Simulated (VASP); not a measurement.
# NiIrO2 (a cell with a defect) in VASP: further runs, part 2 of 2

VASP 6.6.1. The steps go on from the part before.

### Step 3. Single point, r2SCAN+U, collinear spin, ferrimagnetic start

Contents of POSCAR:

```
NiIrO2
1.0
    3.5589930000      0.0240870000      0.0060970000
    0.0240870000      3.5273010000     -0.0315270000
    0.0060970000     -0.0315270000      3.5651980000
Ni Ir O
1 1 2
Direct
    0.5168030000      0.4975010000      0.5177930000
    0.9933620000      0.9890010000      0.0178270000
    0.9925490000      0.4993870000      0.0104570000
    0.0074750000      0.9894920000      0.5176300000
```

Contents of INCAR.step1:

```
SYSTEM = NiIrO2
PREC = Accurate
ENCUT = 520
ISMEAR = -5
SIGMA = 0.0391
LREAL = .FALSE.
LASPH = .TRUE.
NELM = 150
ISPIN = 2
MAGMOM = 2 -1 0 0
LMAXMIX = 4
LDAU = .TRUE.
LDAUTYPE = 2
LDAUL = 2 2 -1
LDAUU = 1.41 2.28 0
LDAUJ = 0 0 0
GGA = PE
ALGO = Normal
EDIFF = 1E-4
LWAVE = .TRUE.
LCHARG = .FALSE.
```

Contents of INCAR.step2:

```
SYSTEM = NiIrO2
PREC = Accurate
ENCUT = 520
EDIFF = 1E-7
ISMEAR = -1
SIGMA = 0.0391
LREAL = .FALSE.
LASPH = .TRUE.
NELM = 150
ALGO = Normal
ISIF = 2
LWAVE = .FALSE.
LCHARG = .FALSE.
ISPIN = 2
MAGMOM = 2 -1 0 0
LORBIT = 11
LMAXMIX = 4
LDAU = .TRUE.
LDAUTYPE = 2
LDAUL = 2 2 -1
LDAUU = 1.41 2.28 0
LDAUJ = 0 0 0
LDAUPRINT = 1
METAGGA = R2SCAN
LMIXTAU = .TRUE.
ISTART = 1
```

Contents of KPOINTS:

```
Automatic mesh
0
Gamma
  5 5 5
  0 0.5 0
```

Potentials or basis: VASP PAW PBE potentials, release 64 (Ni, Ir, O).

Launch:

```sh
cat potpaw_PBE.64/Ni/POTCAR potpaw_PBE.64/Ir/POTCAR potpaw_PBE.64/O/POTCAR > POTCAR
cp INCAR.step1 INCAR
mpirun -np 1 vasp_std > vasp.out
cp INCAR.step2 INCAR
mpirun -np 1 vasp_std > vasp.out
```

OUTCAR:

```text
SYSTEM = NiIrO2
   PREC = Accurate
   ENCUT = 520
   EDIFF = 1E-7
   ISMEAR = -1
   LREAL = .FALSE.
   LASPH = .TRUE.
   NELM = 150
   ISIF = 2
   ISPIN = 2
   LORBIT = 11
   METAGGA = R2SCAN
   ISTART = 1

 ion  position               nearest neighbor table
   1  0.517  0.498  0.518-   3 2.44   3 2.47   4 2.48   4 2.49   4 2.49   2 3.01   2 3.01   2 3.04
                             2 3.05   2 3.07   2 3.11   2 3.14   2 3.17
   2  0.993  0.989  0.018-   3 1.73   4 1.78   4 1.78   3 1.80   1 3.01   1 3.01   1 3.04   1 3.05
                             1 3.07   1 3.11   1 3.14   1 3.17
   3  0.993  0.499  0.010-   2 1.73   2 1.80   1 2.44   1 2.47
   4  0.007  0.989  0.518-   2 1.78   2 1.78   1 2.48   1 2.49   1 2.49

  LATTYP: Found a triclinic cell.
 ALAT       =     3.5590797309
 B/A-ratio  =     1.4178366320
 C/A-ratio  =     1.7079019456
 COS(alpha) =     0.0002720139
 COS(beta)  =     0.5756601718
 COS(gamma) =     0.7076761151

  Lattice vectors:

 A1 = (   3.5589930000,   0.0240870000,   0.0060970000)
 A2 = (   3.5650900000,  -0.0074400000,   3.5712950000)
 A3 = (   3.5288090000,  -3.4716870000,  -3.5275740000)

Analysis of symmetry for initial positions (statically):
=====================================================================
 Subroutine PRICEL returns:
 Original cell was already a primitive cell.

 Routine SETGRP: Setting up the symmetry group for a
 triclinic supercell.

 Subroutine GETGRP returns: Found  1 space group operations
 (whereof  1 operations were pure point group operations)
 out of a pool of  2 trial point group operations.

The static configuration has the point symmetry C_1 .

Analysis of symmetry for dynamics (positions and initial velocities):
=====================================================================
 Subroutine PRICEL returns:
 Original cell was already a primitive cell.

 Routine SETGRP: Setting up the symmetry group for a
 triclinic supercell.

 Subroutine GETGRP returns: Found  1 space group operations
 (whereof  1 operations were pure point group operations)
 out of a pool of  2 trial point group operations.

The dynamic configuration has the point symmetry C_1 .

Analysis of structural, dynamic, and magnetic symmetry:
=====================================================================
 Subroutine PRICEL returns:
 Original cell was already a primitive cell.

 Routine SETGRP: Setting up the symmetry group for a
 triclinic supercell.

 Subroutine GETGRP returns: Found  1 space group operations
 (whereof  1 operations were pure point group operations)
 out of a pool of  2 trial point group operations.

The overall configuration has the point symmetry C_1 .

 Subroutine INISYM returns: Found  1 space group operations
 (whereof  1 operations are pure point group operations),
[... 170 lines left out ...]
  o =  0.9566  v =  0.0035  0.9941 -0.1000  0.0146  0.0383  0.0000  0.0000  0.0000  0.0000  0.0000      0.0000  0.0000  0.0000  0.0000  0.0000  0.0000  0.0000  0.0000  0.0000  0.0000
  o =  0.9737  v =  0.3162  0.0137  0.0114 -0.9485  0.0071  0.0000  0.0000  0.0000  0.0000  0.0000      0.0000  0.0000  0.0000  0.0000  0.0000  0.0000  0.0000  0.0000  0.0000  0.0000
  o =  0.9737  v = -0.9485  0.0075 -0.0110 -0.3163 -0.0137  0.0000  0.0000  0.0000  0.0000  0.0000      0.0000  0.0000  0.0000  0.0000  0.0000  0.0000  0.0000  0.0000  0.0000  0.0000

atom =   2  type =  2  l = 2

 onsite density matrix

spin component  1

  0.8473  0.0002  0.0004  0.0068  0.0018
  0.0002  0.9611  0.0018 -0.0048 -0.0026
  0.0004  0.0018  0.6836 -0.0004 -0.0794
  0.0068 -0.0048 -0.0004  0.8059  0.0002
  0.0018 -0.0026 -0.0794  0.0002  0.7910

spin component  2

  0.7678 -0.0003 -0.0010 -0.0115  0.0033
 -0.0003  0.6597  0.0067  0.0001 -0.0107
 -0.0010  0.0067  0.6787 -0.0008 -0.0613
 -0.0115  0.0001 -0.0008  0.7344  0.0003
  0.0033 -0.0107 -0.0613  0.0003  0.7674

 occupancies and eigenvectors

  o =  0.6414  v = -0.0059 -0.0011  0.8834  0.0018  0.4687  0.0000  0.0000  0.0000  0.0000  0.0000      0.0000  0.0000  0.0000  0.0000  0.0000  0.0000  0.0000  0.0000  0.0000  0.0000
  o =  0.6473  v =  0.0000  0.0000  0.0000  0.0000  0.0000  0.0047  0.0920 -0.8902 -0.0060 -0.4461      0.0000  0.0000  0.0000  0.0000  0.0000  0.0000  0.0000  0.0000  0.0000  0.0000
  o =  0.6587  v =  0.0000  0.0000  0.0000  0.0000  0.0000 -0.0008  0.9917  0.0416 -0.0021  0.1215      0.0000  0.0000  0.0000  0.0000  0.0000  0.0000  0.0000  0.0000  0.0000  0.0000
  o =  0.7308  v =  0.0000  0.0000  0.0000  0.0000  0.0000  0.2991  0.0048  0.0071  0.9539 -0.0227      0.0000  0.0000  0.0000  0.0000  0.0000  0.0000  0.0000  0.0000  0.0000  0.0000
  o =  0.7710  v =  0.0000  0.0000  0.0000  0.0000  0.0000  0.9482  0.0090  0.0532 -0.2998 -0.0902      0.0000  0.0000  0.0000  0.0000  0.0000  0.0000  0.0000  0.0000  0.0000  0.0000
  o =  0.8002  v =  0.0000  0.0000  0.0000  0.0000  0.0000 -0.1072  0.0890  0.4505  0.0088 -0.8818      0.0000  0.0000  0.0000  0.0000  0.0000  0.0000  0.0000  0.0000  0.0000  0.0000
  o =  0.8047  v = -0.1583  0.0306 -0.0006  0.9869 -0.0044  0.0000  0.0000  0.0000  0.0000  0.0000      0.0000  0.0000  0.0000  0.0000  0.0000  0.0000  0.0000  0.0000  0.0000  0.0000
  o =  0.8329  v =  0.0882 -0.0237  0.4671  0.0113 -0.8794  0.0000  0.0000  0.0000  0.0000  0.0000      0.0000  0.0000  0.0000  0.0000  0.0000  0.0000  0.0000  0.0000  0.0000  0.0000
  o =  0.8485  v =  0.9834  0.0071 -0.0367  0.1578  0.0810  0.0000  0.0000  0.0000  0.0000  0.0000      0.0000  0.0000  0.0000  0.0000  0.0000  0.0000  0.0000  0.0000  0.0000  0.0000
  o =  0.9613  v =  0.0000 -0.9992 -0.0123  0.0311  0.0208  0.0000  0.0000  0.0000  0.0000  0.0000      0.0000  0.0000  0.0000  0.0000  0.0000  0.0000  0.0000  0.0000  0.0000  0.0000

 number of electron      31.0000000 magnetization       1.9082738

 Free energy of the ion-electron system (eV)
  ---------------------------------------------------
  ext. energy  EPLUGINS =         0.00000000
  ---------------------------------------------------
  free energy    TOTEN  =       -71.44480950 eV

  energy without entropy =      -71.41919481  energy(sigma->0) =      -71.43200216

 E-fermi :   7.5032     XC(G=0): -12.7641

 val. band max:        7.4922211640   @ k =   0.4000   0.1000   0.4000
 cond. band min:       7.5135931925   @ k =   0.4000   0.3000   0.4000
 fundamental gap:      0.0213720285
 Fermi energy:         7.5031668979

 spin component 1

 k-point     1 :      -0.0000    0.1000    0.0000
  band No.  band energies     occupation
      1     -16.5904      1.00000
      2     -15.7167      1.00000
      3      -0.2521      1.00000
      4      -0.0477      1.00000
      5       0.3497      1.00000
      6       1.4303      1.00000
[... 1097 lines left out ...]
     19      12.4870      0.00000
     20      14.9092      0.00000

 [... further k-points ...]
[... 5 lines left out ...]
  --------------------------------------------------------------------------------------
  -------------------------------------------------------------------------------------
  Total       -0.9978596     22.6517073     17.7694632      0.3703702     -0.3549804      0.0851838
  in kB      -35.7258411    810.9871593    636.1907426     13.2601707    -12.7091752      3.0497922
  external PRESSURE =     470.4840203 kB  Pullay stress =       0.0000000 kB

 VOLUME and BASIS-vectors are now :
 -----------------------------------------------------------------------------
  energy-cutoff  :      520.00
  volume of cell :       44.75
      direct lattice vectors                 reciprocal lattice vectors
     3.558993000  0.024087000  0.006097000     0.280992224 -0.001923268 -0.000497544
     0.024087000  3.527301000 -0.031527000    -0.001923268  0.283538456  0.002510616
     0.006097000 -0.031527000  3.565198000    -0.000497544  0.002510616  0.280512383

 POSITION                                       TOTAL-FORCE (eV/Angst)
 -----------------------------------------------------------------------------------
      1.85444      1.75096      1.83350        -0.133428     -0.023364      0.035424
      3.55930      3.51187      0.03843         0.206422      2.951234     -0.019566
      3.54457      1.78507      0.02759        -0.107725     -2.877238     -0.030715
      0.05359      3.47410      1.81430         0.034731     -0.050632      0.014857
 -----------------------------------------------------------------------------------
    total drift:                                0.006527     -0.003502     -0.000650

  FREE ENERGIE OF THE ION-ELECTRON SYSTEM (eV)
  ---------------------------------------------------
  free  energy   TOTEN  =       -71.4448095036 eV

  energy  without entropy=      -71.4191948132  energy(sigma->0) =      -71.43200216

 total charge

# of ion       s       p       d       tot
------------------------------------------
    1        0.172   0.149   8.491   8.812
    2        0.843   1.103   7.597   9.544
    3        1.580   3.587   0.000   5.167
    4        1.578   3.565   0.000   5.143
--------------------------------------------------
tot          4.174   8.404  16.088  28.666

 magnetization (x)

# of ion       s       p       d       tot
------------------------------------------
    1        0.009   0.000   1.111   1.121
    2        0.007  -0.005   0.480   0.482
    3        0.004   0.146   0.000   0.150
    4        0.005   0.142   0.000   0.146
--------------------------------------------------
tot          0.025   0.283   1.591   1.900
```

It took 8.2 min on 1 thread of Intel Xeon Platinum 8481C at 2.70GHz (Sapphire Rapids), shared host; peak memory 0.27 GiB.

Results:

* Free energy: -71.4448 eV
* Pressure: 47.0 GPa
* Largest force: 2.959 eV/Å
* Net moment: 1.91 μB per cell
* Site moments: Ni +1.12; Ir +0.48; O +0.15 μB
* Valence electrons inside the program's atomic spheres: Ni 8.81; Ir 9.54; O 5.17, 5.14

Forces in eV/Å, atoms in the order of the input:
```
Ni  -0.133 -0.023  0.035
Ir   0.206  2.951 -0.020
O   -0.108 -2.877 -0.031
O    0.035 -0.051  0.015
```

Eigenvalues of the final occupation matrices:
| site | spin | trace | eigenvalues |
| --- | --- | --- | --- |
| site 1 d | 1 | 4.81 | 0.95 0.95 0.96 0.97 0.97 |
| site 1 d | 2 | 3.70 | 0.43 0.45 0.93 0.94 0.95 |
| site 2 d | 1 | 4.09 | 0.64 0.80 0.83 0.85 0.96 |
| site 2 d | 2 | 3.61 | 0.65 0.66 0.73 0.77 0.80 |

Caveat: the PAW data sets were made with another functional, which shifts forces and pressure a little; spin-orbit coupling is left out, which moves the levels of the heavy elements; tetrahedron occupations give inexact forces and stress in metals. The state reached can hang on the start; a lower one may exist.
